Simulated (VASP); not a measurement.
Input of a VASP 6.6.1 run:

POSCAR

```
AlAs
1.0
   11.3481970000      0.0000000000      0.0000000000
    0.0000000000     11.3481970000      0.0000000000
    0.0000000000      0.0000000000     11.3481970000
Al As
32 32
Direct
    0.0000000000      0.0000000000      0.0000000000
    0.0000000000      0.0000000000      0.5000000000
    0.0000000000      0.5000000000      0.0000000000
    0.0000000000      0.5000000000      0.5000000000
    0.5000000000      0.0000000000      0.0000000000
    0.5000000000      0.0000000000      0.5000000000
    0.5000000000      0.5000000000      0.0000000000
    0.5000000000      0.5000000000      0.5000000000
    0.2500000000      0.2500000000      0.0000000000
    0.2500000000      0.2500000000      0.5000000000
    0.2500000000      0.7500000000      0.0000000000
    0.2500000000      0.7500000000      0.5000000000
    0.7500000000      0.2500000000      0.0000000000
    0.7500000000      0.2500000000      0.5000000000
    0.7500000000      0.7500000000      0.0000000000
    0.7500000000      0.7500000000      0.5000000000
    0.2500000000      0.0000000000      0.2500000000
    0.2500000000      0.0000000000      0.7500000000
    0.2500000000      0.5000000000      0.2500000000
    0.2500000000      0.5000000000      0.7500000000
    0.7500000000      0.0000000000      0.2500000000
    0.7500000000      0.0000000000      0.7500000000
    0.7500000000      0.5000000000      0.2500000000
    0.7500000000      0.5000000000      0.7500000000
    0.0000000000      0.2500000000      0.2500000000
    0.0000000000      0.2500000000      0.7500000000
    0.0000000000      0.7500000000      0.2500000000
    0.0000000000      0.7500000000      0.7500000000
    0.5000000000      0.2500000000      0.2500000000
    0.5000000000      0.2500000000      0.7500000000
    0.5000000000      0.7500000000      0.2500000000
    0.5000000000      0.7500000000      0.7500000000
    0.1250000000      0.1250000000      0.1250000000
    0.1250000000      0.1250000000      0.6250000000
    0.1250000000      0.6250000000      0.1250000000
    0.1250000000      0.6250000000      0.6250000000
    0.6250000000      0.1250000000      0.1250000000
    0.6250000000      0.1250000000      0.6250000000
    0.6250000000      0.6250000000      0.1250000000
    0.6250000000      0.6250000000      0.6250000000
    0.3750000000      0.3750000000      0.1250000000
    0.3750000000      0.3750000000      0.6250000000
    0.3750000000      0.8750000000      0.1250000000
    0.3750000000      0.8750000000      0.6250000000
    0.8750000000      0.3750000000      0.1250000000
    0.8750000000      0.3750000000      0.6250000000
    0.8750000000      0.8750000000      0.1250000000
    0.8750000000      0.8750000000      0.6250000000
    0.3750000000      0.1250000000      0.3750000000
    0.3750000000      0.1250000000      0.8750000000
    0.3750000000      0.6250000000      0.3750000000
    0.3750000000      0.6250000000      0.8750000000
    0.8750000000      0.1250000000      0.3750000000
    0.8750000000      0.1250000000      0.8750000000
    0.8750000000      0.6250000000      0.3750000000
    0.8750000000      0.6250000000      0.8750000000
    0.1250000000      0.3750000000      0.3750000000
    0.1250000000      0.3750000000      0.8750000000
    0.1250000000      0.8750000000      0.3750000000
    0.1250000000      0.8750000000      0.8750000000
    0.6250000000      0.3750000000      0.3750000000
    0.6250000000      0.3750000000      0.8750000000
    0.6250000000      0.8750000000      0.3750000000
    0.6250000000      0.8750000000      0.8750000000
```

INCAR.step1

```
SYSTEM = AlAs
PREC     = Accurate       ! precision mode
ENCUT    = 550            ! plane-wave cutoff, eV
ISMEAR   = -1             ! smearing method
SIGMA    = 0.05           ! smearing width, eV
LREAL    = Auto         
LASPH    = .True.         ! aspherical terms in the spheres
NELM     = 120            ! most SCF steps
NBANDS   = 166            ! bands
ISYM     = 0            
GGA      = PE             ! functional
ALGO     = Normal         ! electronic algorithm
EDIFF    = 1E-5           ! SCF threshold, eV
LWAVE    = .True.         ! write WAVECAR
LCHARG   = .False.        ! write CHGCAR
GGA_COMPAT= .False.
```

INCAR.step2

```
SYSTEM = AlAs
PREC     = Accurate       ! precision mode
ENCUT    = 550            ! plane-wave cutoff, eV
EDIFF    = 1E-6           ! SCF threshold, eV
ISMEAR   = -1             ! smearing method
SIGMA    = 0.05           ! smearing width, eV
LREAL    = Auto         
LASPH    = .True.         ! aspherical terms in the spheres
NELM     = 120            ! most SCF steps
ALGO     = Normal         ! electronic algorithm
ISIF     = 2              ! what is computed and relaxed
LWAVE    = .False.        ! write WAVECAR
LCHARG   = .False.        ! write CHGCAR
METAGGA  = R2SCAN         ! meta-GGA
LMIXTAU  = .True.       
NBANDS   = 166            ! bands
ISYM     = 0            
ISTART   = 1            
GGA_COMPAT= .False.
```

Contents of KPOINTS:

```
Automatic mesh
0
Gamma
  1 1 1
  0.25 0.25 0.25
```

Potentials or basis: VASP PAW PBE potentials, release 64 (Al, As).

Launch:

```console
$ cat potpaw_PBE.64/Al/POTCAR potpaw_PBE.64/As/POTCAR > POTCAR
$ cp INCAR.step1 INCAR
$ mpirun -np 1 vasp_std > vasp.out
$ cp INCAR.step2 INCAR
$ mpirun -np 1 vasp_std > vasp.out
```

Question: Estimate the pressure.

Answer: 0.1 GPa.

Question: Predict the band gap on the k mesh.

Answer: 2.42 eV.

Caveat: the PAW data sets were made with another functional, which shifts forces and pressure a little; a shifted mesh leaves out Γ, where band edges can lie. A k mesh can miss the band edges.

The r2SCAN single point behind this (64 atoms in its input) took 66 min (wall time) on one MPI rank of Intel Xeon 6975P-C (Granite Rapids). The host was shared with other jobs, which can slow a run.
